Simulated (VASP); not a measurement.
# YTl2 (Fm-3m) in VASP: further runs, part 2 of 2

VASP 6.6.1.

### Step 4. Single point, PBE

This run uses another cell than the first one, of 32.40 Å³/atom.

File INCAR:

```
SYSTEM = YTl2
  PREC = Accurate
  ENCUT = 500
  EDIFF = 1E-6
  ISMEAR = 0
  SIGMA = 0.1
  LREAL = .False.
  LASPH = .True.
  NELM = 120
  ALGO = Normal
  ISIF = 2
  LWAVE = .False.
  LCHARG = .False.
  GGA = PE
  NBANDS = 26
  GGA_COMPAT = .False.
```

File KPOINTS:

```
regular mesh
0
Gamma
  4 4 4
  0 0 0
```

File POSCAR:

```
YTl2
1.0
    0.0000000000      3.6493557759      3.6493557759
    3.6493557759      0.0000000000      3.6493557759
    3.6493557759      3.6493557759      0.0000000000
Y Tl
1 2
Direct
    0.0000000000      0.0000000000      0.0000000000
    0.2500000000      0.2500000000      0.2500000000
    0.7500000000      0.7500000000      0.7500000000
```

Potentials or basis: VASP PAW PBE potentials, release 64 (Y_sv, Tl_d).

The run is started by

```console
$ cat potpaw_PBE.64/Y_sv/POTCAR potpaw_PBE.64/Tl_d/POTCAR > POTCAR
$ mpirun -np 1 vasp_std > vasp.out
```

OUTCAR:

```text
SYSTEM = YTl2
   PREC = Accurate
   ENCUT = 500
   EDIFF = 1E-6
   ISMEAR = 0
   LREAL = .False.
   LASPH = .True.
   NELM = 120
   ISIF = 2
   GGA = PE

 ion  position               nearest neighbor table
   1  0.000  0.000  0.000-   3 3.16   3 3.16   3 3.16   2 3.16   3 3.16   2 3.16   2 3.16   2 3.16

   2  0.250  0.250  0.250-   1 3.16   1 3.16   1 3.16   1 3.16   3 3.65   3 3.65   3 3.65   3 3.65
                             3 3.65   3 3.65
   3  0.750  0.750  0.750-   1 3.16   1 3.16   1 3.16   1 3.16   2 3.65   2 3.65   2 3.65   2 3.65
                             2 3.65   2 3.65

  LATTYP: Found a face centered cubic cell.
 ALAT       =     7.2987115518

  Lattice vectors:

 A1 = (   0.0000000000,   3.6493557759,   3.6493557759)
 A2 = (   3.6493557759,   0.0000000000,   3.6493557759)
 A3 = (   3.6493557759,   3.6493557759,   0.0000000000)

Analysis of symmetry for initial positions (statically):
=====================================================================
 Subroutine PRICEL returns:
 Original cell was already a primitive cell.

 Routine SETGRP: Setting up the symmetry group for a
 face centered cubic supercell.

 Subroutine GETGRP returns: Found 48 space group operations
 (whereof 48 operations were pure point group operations)
 out of a pool of 48 trial point group operations.

The static configuration has the point symmetry O_h .

Analysis of symmetry for dynamics (positions and initial velocities):
=====================================================================
 Subroutine PRICEL returns:
 Original cell was already a primitive cell.

 Routine SETGRP: Setting up the symmetry group for a
 face centered cubic supercell.

 Subroutine GETGRP returns: Found 48 space group operations
 (whereof 48 operations were pure point group operations)
 out of a pool of 48 trial point group operations.

The dynamic configuration has the point symmetry O_h .

 Subroutine INISYM returns: Found 48 space group operations
 (whereof 48 operations are pure point group operations),
 and found     1 'primitive' translations

----------------------------------------------------------------------------------------

                                     Primitive cell

  volume of cell :      97.2028

  direct lattice vectors                    reciprocal lattice vectors
     0.000000000  3.649355776  3.649355776    -0.137010484  0.137010484  0.137010484
     3.649355776  0.000000000  3.649355776     0.137010484 -0.137010484  0.137010484
     3.649355776  3.649355776  0.000000000     0.137010484  0.137010484 -0.137010484

  length of vectors
     5.160968432  5.160968432  5.160968432     0.237309119  0.237309119  0.237309119

  position of ions in fractional coordinates (direct lattice)
     0.000000000  0.000000000  0.000000000
     0.250000000  0.250000000  0.250000000
     0.750000000  0.750000000  0.750000000

  ion indices of the primitive-cell ions
   primitive index   ion index
                 1           1
                 2           2
                 3           3

----------------------------------------------------------------------------------------

 KPOINTS: regular mesh

Automatic generation of k-mesh.
 Grid dimensions read from file:
 generate k-points for:    4    4    4

 Generating k-lattice:

  Cartesian coordinates                     Fractional coordinates (reciprocal lattice)
    -0.034252621  0.034252621  0.034252621     0.250000000  0.000000000  0.000000000
     0.034252621 -0.034252621  0.034252621     0.000000000  0.250000000  0.000000000
     0.034252621  0.034252621 -0.034252621     0.000000000  0.000000000  0.250000000

  Length of vectors
     0.059327280  0.059327280  0.059327280

  Shift w.r.t. Gamma in fractional coordinates (k-lattice)
     0.000000000  0.000000000  0.000000000

 Subroutine IBZKPT returns following result:
 ===========================================

 Found      8 irreducible k-points:

 Following reciprocal coordinates:
            Coordinates               Weight
  0.000000  0.000000  0.000000      1.000000
  0.250000  0.000000  0.000000      8.000000
  0.500000  0.000000  0.000000      4.000000
  0.250000  0.250000  0.000000      6.000000
  0.500000  0.250000  0.000000     24.000000
 -0.250000  0.250000  0.000000     12.000000
  0.500000  0.500000  0.000000      3.000000
 -0.250000  0.500000  0.250000      6.000000
   k-points           NKPTS =      8   k-points in BZ     NKDIM =      8   number of bands    NBANDS=     26
   number of dos      NEDOS =    301   number of ions     NIONS =      3
   total plane-waves  NPLWV =  64000
   dimension x,y,z NGX =    40 NGY =   40 NGZ =   40
   dimension x,y,z NGXF=    80 NGYF=   80 NGZF=   80
   ions per type =               1   2
   NGX,Y,Z   is equivalent  to a cutoff of  12.88, 12.88, 12.88 a.u.
   NGXF,Y,Z  is equivalent  to a cutoff of  25.77, 25.77, 25.77 a.u.
 SYSTEM =  YTl2
   PREC   = accura    normal or accurate (medium, high low for compatibility)
   ISTART =      0    job   : 0-new  1-cont  2-samecut
   ICHARG =      2    charge: 1-file 2-atom 10-const
   ISPIN  =      1    spin polarized calculation?
   LNONCOLLINEAR =      F non collinear calculations
   LSORBIT =      F    spin-orbit coupling
   LASPH  =      T    aspherical Exc in radial PAW
   ENCUT  =  500.0 eV  36.75 Ry    6.06 a.u.   9.41  9.41  9.41*2*pi/ulx,y,z
   NELM   =    120;   NELMIN=  2; NELMDL= -5     # of ELM steps
   EDIFF  = 0.1E-05   stopping-criterion for ELM
   LREAL  =      F    real-space projection
   EDIFFG = 0.1E-04   stopping-criterion for IOM
   NSW    =      0    number of steps for IOM
   IBRION =     -1    ionic relax: 0-MD 1-quasi-New 2-CG
   NFREE  =      0    steps in history (QN), initial steepest desc. (CG)
   ISIF   =      2    stress and relaxation
   ISYM   =      2    0-nonsym 1-usesym 2-fastsym
   POTIM  = 0.5000    time-step for ionic-motion
   TEBEG  =    0.0;   TEEND  =   0.0 temperature during run
   PSTRESS=    0.0 pullay stress
   NELECT =      37.0000    total number of electrons
   NUPDOWN=      -1.0000    fix difference up-down
   EMIN   =  10.00;   EMAX   =-10.00  energy-range for DOS
   EFERMI =   0.00;   METHOD = LEGACY
   ISMEAR =     0;   SIGMA  =   0.10  broadening in eV -4-tet -1-fermi 0-gaus
   EFERMI_NEDOS =   21; number of points for ismear=-14 and -15
   IALGO  =     38    algorithm
   IMIX   =      4    mixing-type and parameters
     AMIX     =   0.40;   BMIX     =  1.00
     AMIX_MAG =   1.60;   BMIX_MAG =  1.00
  volume/ion in A,a.u.               =      32.40       218.65
  Fermi-wavevector in a.u.,A,eV,Ry     =   1.186449  2.242064 19.152405  1.407662
  Thomas-Fermi vector in A             =   2.322622
   LORBIT       =      0    0 simple, 1 ext, 2 COOP (PROOUT), +10 PAW based schemes
   GGA     = PE    functional components
   LHFCALC =     F    Hartree Fock is set to
   AEXX    =    0.0000 exact exchange contribution
   IVDW    =     0    specifies the selected vdW correction
   LEPSILON=     F    determine dielectric tensor
   LRPA    =     F    only Hartree local field effects (RPA)
 non-spin polarized calculation
 Gauss-broadening in eV      SIGMA  =   0.10
  energy-cutoff  :      500.00
  volume of cell :       97.20
 maximum number of plane-waves:      2488
 NGX is ok and might be reduce to    40

 number of electron      36.9999996 magnetization

 Free energy of the ion-electron system (eV)
  ---------------------------------------------------
  ext. energy  EPLUGINS =         0.00000000
  ---------------------------------------------------
  free energy    TOTEN  =       -10.92111824 eV

  energy without entropy =      -10.91358920  energy(sigma->0) =      -10.91735372

 E-fermi :   4.3931     XC(G=0):  -9.4052

 val. band max:        4.3272771767   @ k =  -0.2500   0.2500   0.0000
 cond. band min:       4.5595519390   @ k =  -0.2500   0.2500   0.0000
 fundamental gap:      0.2322747623
 Fermi energy:         4.3930861779

 k-point     1 :       0.0000    0.0000    0.0000
  band No.  band energies     occupation
      1     -38.8476      2.00000
      2     -18.8492      2.00000
      3     -18.8492      2.00000
      4     -18.8492      2.00000
      5      -7.1391      2.00000
      6      -7.1391      2.00000
[... 18 lines left out ...]
     25      10.1287      0.00000
     26      10.1287      0.00000
[... 180 lines left out ...]
      4     -18.8510      2.00000
      5      -7.0256      2.00000
      6      -7.0256      2.00000
[... 18 lines left out ...]
     25       9.3066      0.00000
     26      10.9213      0.00000

------------------------ aborting loop because EDIFF is reached ----------------------------------------

  FORCE on cell =-STRESS in cart. coord.  units (eV):
  Direction    XX          YY          ZZ          XY          YZ          ZX
  --------------------------------------------------------------------------------------
  -------------------------------------------------------------------------------------
  Total        0.0353941      0.0353941      0.0353941      0.0000000     -0.0000000      0.0000000
  in kB        0.5833956      0.5833956      0.5833956      0.0000000     -0.0000000      0.0000000
  external PRESSURE =       0.5833956 kB  Pullay stress =       0.0000000 kB

 VOLUME and BASIS-vectors are now :
 -----------------------------------------------------------------------------
  energy-cutoff  :      500.00
  volume of cell :       97.20
      direct lattice vectors                 reciprocal lattice vectors
     0.000000000  3.649355776  3.649355776    -0.137010484  0.137010484  0.137010484
     3.649355776  0.000000000  3.649355776     0.137010484 -0.137010484  0.137010484
     3.649355776  3.649355776  0.000000000     0.137010484  0.137010484 -0.137010484

 POSITION                                       TOTAL-FORCE (eV/Angst)
 -----------------------------------------------------------------------------------
      0.00000      0.00000      0.00000         0.000000      0.000000     -0.000000
      1.82468      1.82468      1.82468        -0.000000      0.000000      0.000000
      5.47403      5.47403      5.47403         0.000000     -0.000000     -0.000000
 -----------------------------------------------------------------------------------
    total drift:                               -0.000000     -0.000000      0.000000

  FREE ENERGIE OF THE ION-ELECTRON SYSTEM (eV)
  ---------------------------------------------------
  free  energy   TOTEN  =       -10.9211182395 eV

  energy  without entropy=      -10.9135892014  energy(sigma->0) =      -10.91735372
```

OSZICAR:

```text
N       E                     dE             d eps       ncg     rms          rms(c)
DAV:   1     0.185539696012E+03    0.18554E+03   -0.18499E+04   416   0.127E+03
DAV:   2    -0.487153481548E+01   -0.19041E+03   -0.18729E+03   472   0.296E+02
DAV:   3    -0.111656901504E+02   -0.62942E+01   -0.62561E+01   638   0.419E+01
DAV:   4    -0.113599496433E+02   -0.19426E+00   -0.19396E+00   552   0.557E+00
DAV:   5    -0.113635624112E+02   -0.36128E-02   -0.36124E-02   532   0.687E-01    0.212E+01
DAV:   6    -0.109604438393E+02    0.40312E+00   -0.64697E-01   452   0.390E+00    0.138E+01
DAV:   7    -0.109490089284E+02    0.11435E-01   -0.95849E-01   566   0.420E+00    0.288E+00
DAV:   8    -0.109367681919E+02    0.12241E-01   -0.47298E-01   436   0.262E+00    0.170E+00
DAV:   9    -0.109208608190E+02    0.15907E-01   -0.70363E-02   434   0.102E+00    0.300E-01
DAV:  10    -0.109214347939E+02   -0.57397E-03   -0.58636E-03   512   0.310E-01    0.661E-01
DAV:  11    -0.109211240600E+02    0.31073E-03   -0.14585E-03   460   0.165E-01    0.481E-02
DAV:  12    -0.109211183107E+02    0.57493E-05   -0.31093E-04   570   0.620E-02    0.501E-02
DAV:  13    -0.109211206767E+02   -0.23660E-05   -0.15713E-05   516   0.161E-02    0.311E-02
DAV:  14    -0.109211182778E+02    0.23990E-05   -0.12035E-05   444   0.132E-02    0.443E-03
DAV:  15    -0.109211182395E+02    0.38316E-07   -0.44884E-07   270   0.309E-03
   1 F= -.10921118E+02 E0= -.10917354E+02  d E =-.752904E-02
```

Wall time 28 s (1 thread of Intel Xeon (Emerald Rapids), shared host); peak memory 0.25 GiB.

What came out:

```
Free energy            : -10.9211 eV
Pressure               : 0.1 GPa
Band gap on the k mesh : zero (an odd number of electrons rules out a gap without spin polarisation)
```

Levels at points of the mesh, in eV from the Fermi level:
```tsv
k point	band 15	band 16	band 17	band 18	band 19	band 20	band 21	band 22
(0.00, 0.00, 0.00)	-8.39	-3.42	-1.14	-1.14	-1.14	1.89	1.89	4.35
(0.50, 0.00, 0.00)	-6.72	-6.20	-0.42	-0.42	0.44	1.52	1.75	1.75
(0.50, 0.50, 0.00)	-6.35	-5.44	-2.92	-0.59	-0.59	1.48	1.48	1.76
```

Caveat: the k points lie up to 0.37 Å⁻¹ apart, too coarse for converged energies and pressures of a metal; spin-orbit coupling is left out, which moves the levels of the heavy elements.

### Step 5. Single point, PBE

File INCAR:

```
PREC = Accurate
ENCUT = 500
EDIFF = 1E-6
ISMEAR = 0
SIGMA = 0.1
LREAL = False
LASPH = True
NELM = 120
ALGO = Normal
ISIF = 2
LWAVE = False
LCHARG = False
GGA = PE
NBANDS = 46
GGA_COMPAT = False
```

File KPOINTS:

```
Automatic mesh
0
Gamma
  6 6 6
```

File POSCAR:

```
YTl2
1.0
   -3.6416249962      0.0000000000     -3.6416249962
   -3.6416249962     -3.6416249962      0.0000000000
   -7.2832499924      3.6416249962      3.6416249962
Y Tl
2 4
Direct
    0.5000000000      0.5000000000      0.5000000000
    1.0000000000      1.0000000000      0.0000000000
    0.6250000000      0.6250000000      0.1250000000
    0.1250000000      0.1250000000      0.6250000000
    0.8750000000      0.8750000000      0.3750000000
    0.3750000000      0.3750000000      0.8750000000
```

The run is started by

```console
$ cat potpaw_PBE.64/Y_sv/POTCAR potpaw_PBE.64/Tl_d/POTCAR > POTCAR
$ mpirun -np 1 vasp_std > vasp.out
```

It took 5.6 min on 1 thread of Intel Xeon (Emerald Rapids), shared host; peak memory 0.47 GiB.

The run converged, but its numbers aren't listed here, since they failed a check.

Caveat: the result breaks the symmetry of the cell; spin-orbit coupling is left out, which moves the levels of the heavy elements.

### Step 6. The runs side by side

| task | cell | gap on the mesh (eV) | pressure (GPa) |
| --- | --- | --- | --- |
| relaxation of cell and atoms | relaxed from a = 4.898 Å, angles 60.0°, 3 atoms | none | 0.0 |
| single point | a = 4.898 Å, angles 60.0°, 3 atoms | none | 8.2 |
| single point | a = 5.161 Å, angles 60.0°, 3 atoms | none | 0.1 |

Alike in all rows: level PBE; potentials or basis VASP PAW PBE potentials, release 64 (Y_sv, Tl_d); no spin polarisation; k mesh 4 × 4 × 4; cutoff (eV) 500; smearing gaussian 0.1 eV.

Caveats: all runs use coarse meshes; spin-orbit coupling is left out, which moves the levels of the heavy elements; the volume moved by over 15 % at a fixed basis, so the end points are rough (at least some runs).

Absolute energies hang on the potentials; compare differences alone.

The gap in the log of VASP goes by the Fermi energy; the results here count the filled bands.